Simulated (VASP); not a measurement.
# CdS (Fm-3m) in VASP: further runs

CdS is run at these levels: LDA; tasks: elastic constants.

All numbers are computed with VASP 6.6.1; they aren't measurements. Logs are shortened: lines on timing, memory, paths and dates and some standing lists are left out, and cuts for length are marked.

## Step 1: The cell of the first run

Symmetry: Fm-3m, No. 225, cubic system. Conventional cell: a = 5.226 Å, b = 5.226 Å, c = 5.226 Å, α = 90.00°, β = 90.00°, γ = 90.00°. Within 3.4 Å of Cd (site symmetry m-3m) lie 6 S at 2.61 Å. S (site symmetry m-3m) has 6 Cd at 2.61 Å within 3.4 Å.

## Step 2: Elastic constants, LDA

Contents of INCAR:

```
PREC = Accurate
ENCUT = 600
EDIFF = 1E-8
ISMEAR = -1
SIGMA = 0.08
LREAL = F
LASPH = T
NELM = 80
ALGO = Normal
ISIF = 3
LWAVE = F
LCHARG = F
GGA = CA
IBRION = 6
NFREE = 2
POTIM = 0.015
NSW = 1
```

Contents of KPOINTS:

```
regular mesh
0
Gamma
  16 16 16
```

Contents of POSCAR:

```
CdS
1.0
    0.0000000000      2.6128048504      2.6128048504
    2.6128048504      0.0000000000      2.6128048504
    2.6128048504      2.6128048504      0.0000000000
Cd S
1 1
Direct
    0.0000000000      0.0000000000      0.0000000000
    0.5000000000      0.5000000000      0.5000000000
```

Potentials or basis: VASP PAW LDA potentials, release 64 (Cd, S).

Started as:

```bash
$ cat potpaw_LDA.64/Cd/POTCAR potpaw_LDA.64/S/POTCAR > POTCAR
$ mpirun -np 1 vasp_std > vasp.out
```

OUTCAR:

```text
PREC = Accurate
   ENCUT = 600
   EDIFF = 1E-8
   ISMEAR = -1
   LREAL = F
   LASPH = T
   NELM = 80
   ISIF = 3
   GGA = CA
   IBRION = 6
   NFREE = 2
   POTIM = 0.015
   NSW = 1

 ion  position               nearest neighbor table
   1  0.000  0.000  0.000-   2 2.61   2 2.61   2 2.61   2 2.61   2 2.61   2 2.61
   2  0.500  0.500  0.500-   1 2.61   1 2.61   1 2.61   1 2.61   1 2.61   1 2.61

  LATTYP: Found a face centered cubic cell.
 ALAT       =     5.2256097008

  Lattice vectors:

 A1 = (   0.0000000000,   2.6128048504,   2.6128048504)
 A2 = (   2.6128048504,   0.0000000000,   2.6128048504)
 A3 = (   2.6128048504,   2.6128048504,   0.0000000000)

Analysis of symmetry for initial positions (statically):
=====================================================================
 Subroutine PRICEL returns:
 Original cell was already a primitive cell.

 Routine SETGRP: Setting up the symmetry group for a
 face centered cubic supercell.

 Subroutine GETGRP returns: Found 48 space group operations
 (whereof 48 operations were pure point group operations)
 out of a pool of 48 trial point group operations.

The static configuration has the point symmetry O_h .

Analysis of symmetry for dynamics (positions and initial velocities):
=====================================================================
 Subroutine PRICEL returns:
 Original cell was already a primitive cell.

 Routine SETGRP: Setting up the symmetry group for a
 face centered cubic supercell.

 Subroutine GETGRP returns: Found 48 space group operations
 (whereof 48 operations were pure point group operations)
 out of a pool of 48 trial point group operations.

The dynamic configuration has the point symmetry O_h .

 Subroutine INISYM returns: Found 48 space group operations
 (whereof 48 operations are pure point group operations),
 and found     1 'primitive' translations

----------------------------------------------------------------------------------------

                                     Primitive cell

  volume of cell :      35.6739

  direct lattice vectors                    reciprocal lattice vectors
     0.000000000  2.612804850  2.612804850    -0.191365230  0.191365230  0.191365230
     2.612804850  0.000000000  2.612804850     0.191365230 -0.191365230  0.191365230
     2.612804850  2.612804850  0.000000000     0.191365230  0.191365230 -0.191365230

  length of vectors
     3.695064055  3.695064055  3.695064055     0.331454300  0.331454300  0.331454300

  position of ions in fractional coordinates (direct lattice)
     0.000000000  0.000000000  0.000000000
     0.500000000  0.500000000  0.500000000

  ion indices of the primitive-cell ions
   primitive index   ion index
                 1           1
                 2           2

----------------------------------------------------------------------------------------

 KPOINTS: regular mesh

Automatic generation of k-mesh.
 Grid dimensions read from file:
 generate k-points for:   16   16   16

 Generating k-lattice:

  Cartesian coordinates                     Fractional coordinates (reciprocal lattice)
    -0.011960327  0.011960327  0.011960327     0.062500000  0.000000000  0.000000000
     0.011960327 -0.011960327  0.011960327     0.000000000  0.062500000  0.000000000
     0.011960327  0.011960327 -0.011960327     0.000000000  0.000000000  0.062500000

  Length of vectors
     0.020715894  0.020715894  0.020715894

  Shift w.r.t. Gamma in fractional coordinates (k-lattice)
     0.000000000  0.000000000  0.000000000

[... 105 lines left out ...]
  --------------------------------------------------------------------------------------
  -------------------------------------------------------------------------------------
  Total        1.7650853      1.7650853      1.7650853      0.0000000     -0.0000000      0.0000000
  in kB       79.2730111     79.2730111     79.2730111      0.0000000     -0.0000000      0.0000000
  external PRESSURE =      79.2730111 kB  Pullay stress =       0.0000000 kB
[... 89 lines left out ...]
  FREE ENERGIE OF THE ION-ELECTRON SYSTEM (eV)
  ---------------------------------------------------
  free  energy   TOTEN  =        -7.1721043198 eV

  energy  without entropy=       -7.1687229941  energy(sigma->0) =       -7.17041366

 E-fermi :   4.6429     XC(G=0): -11.5093

 val. band max:        4.6387349395   @ k =   0.4375   0.0000   0.4375
 cond. band min:       4.7328521154   @ k =   0.5000   0.0000   0.4375
 fundamental gap:      0.0941171760
 Fermi energy:         4.6428747494

 k-point     1 :       0.0000    0.0000    0.0000
  band No.  band energies     occupation
      1      -9.5788      2.00000
      2      -3.6855      2.00000
      3      -3.6855      2.00000
      4      -3.6836      2.00000
      5      -3.6740      2.00000
      6      -3.6496      2.00000
      7       3.2498      2.00000
      8       3.3450      2.00000
      9       3.3450      2.00000
     10       5.9052      0.00000
     11      13.6071      0.00000
     12      13.6071      0.00000
     13      13.6759      0.00000
[... 356 lines left out ...]
      2      -3.7355      2.00000
      3      -3.7140      2.00000
      4      -3.7022      2.00000
      5      -3.6662      2.00000
      6      -3.6156      2.00000
      7       2.5743      2.00000
      8       3.1386      2.00000
      9       3.5366      2.00000
     10       6.7608      0.00000
     11      12.7276      0.00000
     12      13.2665      0.00000
     13      13.7002      0.00000

 [... further k-points ...]

[... ionic steps 4 to 14 ...]

--------------------------------------- Ionic step       15  -------------------------------------------

 number of electron      18.0000001 magnetization

------------------------ aborting loop because EDIFF is reached ----------------------------------------
[... 67 lines left out ...]
--------------------------------------- Ionic step       17  -------------------------------------------

 number of electron      18.0000002 magnetization

 Free energy of the ion-electron system (eV)
  ---------------------------------------------------
  ext. energy  EPLUGINS =         0.00000000
  ---------------------------------------------------
  free energy    TOTEN  =        -7.20424083 eV

  energy without entropy =       -7.20087647  energy(sigma->0) =       -7.20255865

 E-fermi :   4.4593     XC(G=0): -11.4332

 val. band max:        4.4352154156   @ k =   0.0000   0.4375   0.4375
 cond. band min:       4.5189140544   @ k =   0.5000   0.4375   0.0000
 fundamental gap:      0.0836986387
 Fermi energy:         4.4593156983

 k-point     1 :       0.0000    0.0000    0.0000
  band No.  band energies     occupation
      1      -9.6234      2.00000
      2      -3.8028      2.00000
      3      -3.8020      2.00000
      4      -3.7970      2.00000
      5      -3.7970      2.00000
      6      -3.7967      2.00000
      7       3.1742      2.00000
      8       3.1742      2.00000
      9       3.1744      2.00000
     10       5.6372      0.00000
     11      13.4461      0.00000
     12      13.4461      0.00000
     13      13.4465      0.00000
[... 397 lines left out ...]
  FREE ENERGIE OF THE ION-ELECTRON SYSTEM (eV)
  ---------------------------------------------------
  free  energy   TOTEN  =        -7.2042408328 eV

  energy  without entropy=       -7.2008764714  energy(sigma->0) =       -7.20255865

 INTERNAL STRAIN TENSORS FROM STRAINED CELLS
 ============================================

 INTERNAL STRAIN TENSOR FOR ION    1 for displacements in x,y,z  (eV/Angst):
          X           Y           Z          XY          YZ          ZX
  --------------------------------------------------------------------------------
  x     0.00000     0.00000    -0.00000     0.00000     0.00000     0.00000
  y     0.00000     0.00000     0.00000     0.00000    -0.00000     0.00000
  z    -0.00000     0.00000    -0.00000     0.00000    -0.00000     0.00000

 INTERNAL STRAIN TENSORS FROM DISPLACED ATOMS
 ============================================

 INTERNAL STRAIN TENSOR FOR ION    1 for displacements in x,y,z  (eV/Angst):
          X           Y           Z          XY          YZ          ZX
  --------------------------------------------------------------------------------
  x     0.00000     0.00000     0.00000     0.00000     0.00000     0.00000
  y     0.00000     0.00000     0.00000     0.00000     0.00000     0.00000
  z     0.00000     0.00000     0.00000     0.00000     0.00000     0.00000

 INTERNAL STRAIN TENSOR FOR ION    2 for displacements in x,y,z  (eV/Angst):
          X           Y           Z          XY          YZ          ZX
  --------------------------------------------------------------------------------
  x     0.00000     0.00000     0.00000     0.00000     0.00000     0.00000
  y     0.00000     0.00000     0.00000     0.00000     0.00000     0.00000
  z     0.00000     0.00000     0.00000     0.00000     0.00000     0.00000

 Eigenvectors and eigenvalues of the dynamical matrix
 ----------------------------------------------------

   1 f  =    5.919927 THz    37.195997 2PiTHz  197.467504 cm-1    24.482839 meV
             X         Y         Z           dx          dy          dz
      0.000000  0.000000  0.000000     0.466734   -0.065712   -0.023644
      2.612805  2.612805  2.612805    -0.871930    0.122761    0.044170
[... 21 lines left out ...]
   6 f/i=    0.005496 THz     0.034535 2PiTHz    0.183340 cm-1     0.022731 meV
             X         Y         Z           dx          dy          dz
      0.000000  0.000000  0.000000    -0.836133    0.167589    0.223779
      2.612805  2.612805  2.612805    -0.447572    0.089708    0.119787

--------------------------------------------------------------------------------------------------------

 ELASTIC MODULI CONTR FROM IONIC RELAXATION (kBar)
 Direction    XX          YY          ZZ          XY          YZ          ZX
 --------------------------------------------------------------------------------
 XX           0.0000      0.0000      0.0000      0.0000      0.0000      0.0000
 YY           0.0000      0.0000      0.0000      0.0000      0.0000      0.0000
 ZZ           0.0000      0.0000      0.0000      0.0000      0.0000      0.0000
 XY           0.0000      0.0000      0.0000      0.0000      0.0000      0.0000
 YZ           0.0000      0.0000      0.0000      0.0000      0.0000      0.0000
 ZX           0.0000      0.0000      0.0000      0.0000      0.0000      0.0000
 --------------------------------------------------------------------------------

 TOTAL ELASTIC MODULI (kBar)
 Direction    XX          YY          ZZ          XY          YZ          ZX
 --------------------------------------------------------------------------------
 XX        2215.2149    702.6871    702.6871     -0.0000      0.0000     -0.0000
 YY         702.6871   2215.2149    702.6871      0.0000     -0.0000     -0.0000
 ZZ         702.6871    702.6871   2215.2149     -0.0000      0.0000      0.0000
 XY          -0.0000      0.0000     -0.0000    356.1370     -0.0000     -0.0000
 YZ           0.0000     -0.0000      0.0000     -0.0000    356.1370     -0.0000
 ZX          -0.0000     -0.0000      0.0000     -0.0000     -0.0000    356.1370
 --------------------------------------------------------------------------------
```

Wall time 33 min (1 thread of AMD EPYC 9R45 (Zen 5), shared host); peak memory 1 GiB.

Results:

```yaml
Elastic_constants_C11_C12_C44: 229, 78, 36 GPa
Voigt_bulk_modulus: 129 GPa
Highest_phonon_frequency_at_Γ_LO-TO_splitting_left_out: 197 cm⁻¹
```

Phonon frequencies in cm⁻¹ (negative: imaginary):
```csv
q point,frequencies
"(0.000, 0.000, 0.000)",0 0 0 197 197 197
```

Elastic tensor in Voigt notation (GPa, in the Cartesian axes of the cell as first typed):
```
229  78  78   0   0   0
 78 229  78   0   0   0
 78  78 229   0   0   0
  0   0   0  36   0   0
  0   0   0   0  36   0
  0   0   0   0   0  36
```

Clamped-ion elastic tensor (GPa):
```
229  78  78   0   0   0
 78 229  78   0   0   0
 78  78 229   0   0   0
  0   0   0  36   0   0
  0   0   0   0  36   0
  0   0   0   0   0  36
```

Pressure term: the cell is under a pressure of 7.9 GPa, the mean of the first three numbers on OUTCAR's first "in kB" line. By convention, VASP's IBRION = 6 tables give the curvature of the energy in logarithmic strain, while the moduli and stability follow from the slopes of stress against strain. In a stressed cell the two differ by the pressure in the nine constants of the upper-left block (C11, C12, …, C33). So 7.9 GPa was added to those nine, and the others, such as C44, are unchanged. That makes C11 229 GPa in place of 222, and the Voigt bulk modulus 129 GPa in place of 121. The table in the OUTCAR excerpt is as VASP printed it.

Caveat: the cell is under stress, which shifts elastic constants.

## Step 3: Elastic constants, LDA

This run uses another cell than the first one, of 18.83 Å³/atom.

Contents of INCAR:

```
  ALGO = Normal
  EDIFF = 1E-8
  ENCUT = 600
  GGA = CA
  IBRION = 6
  ISIF = 3
  ISMEAR = -1
  LASPH = T
  LCHARG = F
  LREAL = F
  LWAVE = F
  NBANDS = 16
  NELM = 80
  NFREE = 2
  NSW = 1
  POTIM = 0.015
  PREC = Accurate
  SIGMA = 0.08
```

Contents of KPOINTS:

```
k-points
0
Gamma
  16 16 16
```

Contents of POSCAR:

```
CdS
1.0
    0.0000000000      2.6604515918      2.6604515918
    2.6604515918      0.0000000000      2.6604515918
    2.6604515918      2.6604515918      0.0000000000
Cd S
1 1
Direct
    0.0000000000      0.0000000000      0.0000000000
    0.5000000000      0.5000000000      0.5000000000
```

Potentials or basis: VASP PAW LDA potentials, release 64 (Cd, S).

Started as:

```bash
$ cat potpaw_LDA.64/Cd/POTCAR potpaw_LDA.64/S/POTCAR > POTCAR
$ mpirun -np 1 vasp_std > vasp.out
```

Run time: 86 min. Hardware: 1 thread of Oxide Virtual Turin-like, shared host; peak memory 1.2 GiB.

The run converged. Its results:

* Elastic constants C11, C12, C44: 175, 64, 36 GPa
* Voigt bulk modulus: 101 GPa
* Highest phonon frequency at Γ, LO-TO splitting left out: 165 cm⁻¹

Phonon frequencies in cm⁻¹ (negative: imaginary):
| q point | frequencies |
| --- | --- |
| (0.000, 0.000, 0.000) | 0 0 0 165 165 165 |

Elastic tensor in Voigt notation (GPa, in the Cartesian axes of the cell as first typed):
```
175  64  64   0   0   0
 64 175  64   0   0   0
 64  64 175   0   0   0
  0   0   0  36   0   0
  0   0   0   0  36   0
  0   0   0   0   0  36
```

Clamped-ion elastic tensor (GPa):
```
175  64  64   0   0   0
 64 175  64   0   0   0
 64  64 175   0   0   0
  0   0   0  36   0   0
  0   0   0   0  36   0
  0   0   0   0   0  36
```

Pressure term: here the cell is under a pressure of 1.7 GPa, so 1.7 GPa was added to the nine constants of the upper-left block (C11, C12, …, C33). That makes C11 175 GPa in place of 173, and the Voigt bulk modulus 101 GPa in place of 99.

Caveat: the cell is under stress, which shifts elastic constants.
